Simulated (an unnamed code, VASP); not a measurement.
One calculation of Ta, two programs

Contents of INCAR:

```
SYSTEM = Ta
ALGO = Normal
EDIFF = 1E-7
ENCUT = 520
ISIF = 2
ISMEAR = -1
LASPH = .TRUE.
LCHARG = .FALSE.
LREAL = .FALSE.
LWAVE = .FALSE.
NBANDS = 18
NELM = 100
PREC = Accurate
SIGMA = 0.1
```

The input KPOINTS:

```
k-points
0
G
  15 15 14
  0 0 0
```

File POSCAR:

```
Ta
1.0
   -3.3939288329      3.3957091809      1.3802336357
    3.3957091809     -3.3939288329      1.3802336357
    1.7979923222      1.7979923222     -1.3769729251
Ta
2
Direct
    0.9999894505      0.0000105495      1.0000000000
    0.7500105495      0.2499894505      0.5000000000
```

Input for the unnamed code:

```yaml
crystal:
  lattice:
    - [-3.3939288329, 3.3957091809, 1.3802336357]
    - [3.3957091809, -3.3939288329, 1.3802336357]
    - [1.7979923222, 1.7979923222, -1.3769729251]
  atoms:
    - { symbol: Ta, position: [0.9999894505, 1.05495e-05, 1.0] }
    - { symbol: Ta, position: [0.7500105495, 0.2499894505, 0.5] }
hamiltonian:
  xc: lda
  pseudopotentials:
    kind: paw
    paw:
      Ta: "pseudopotentials/Ta.paw"
basis:
  ecutwfc: 420
  fft_grid_basis: typed
kpoints:
  mp_grid: { grid: [15, 15, 14], shift: [0, 0, 0] }
magnetization:
  spin_polarized: false
scf:
  occupations: { method: fermi_dirac, width: 0.1 }
  lower_state_search: "off"
output:
  stress: true
```

Alike in both runs: task single point; functional LDA; k mesh 15 × 15 × 14; occupations fermi-dirac, width 0.1 eV; no spin polarisation.

|  | VASP | unnamed code |
| --- | --- | --- |
| version | VASP 6.6.1 | unnamed code |
| potentials or method | VASP PAW LDA potentials, release 64 (Ta_pv), cutoff 520 eV | plane waves (420 eV) with PAW, scalar-relativistic |
| valence electrons in the cell | 22 | 26 |

```csv
,VASP,unnamed code,unnamed code less VASP
pressure (GPa),10.2,9.2,-0.95
"traceless stress, the component that is largest in VASP (GPa)",-0.63,-0.55,+0.084
```

LDA's correlation is that of Perdew and Zunger in VASP and of Perdew and Wang (1992) in the unnamed code. VASP's potentials hold 22 valence electrons a cell and the unnamed code's 26, so a difference there can come from the potentials and not from the codes.

Spin-orbit coupling is off throughout.

Cost of the runs:

|  | unnamed code | VASP |
| --- | --- | --- |
| wall time | 14 s | not given |
| run on | 2 threads | 1 core |
| processor | Arm Neoverse V1 | AMD EPYC 7R13 |
| launch command | `dft run input.yaml --threads 2 --pin off --max-ram 5120MiB --backend cpu --events-out ev --progress --plain --runs-dir out` | `mpirun -np 1 vasp_std > vasp.out` |

Each time is that of a single run on a host shared with other jobs, which can slow it. A run may also have computed things that aren't shown. The unnamed code was a development build.
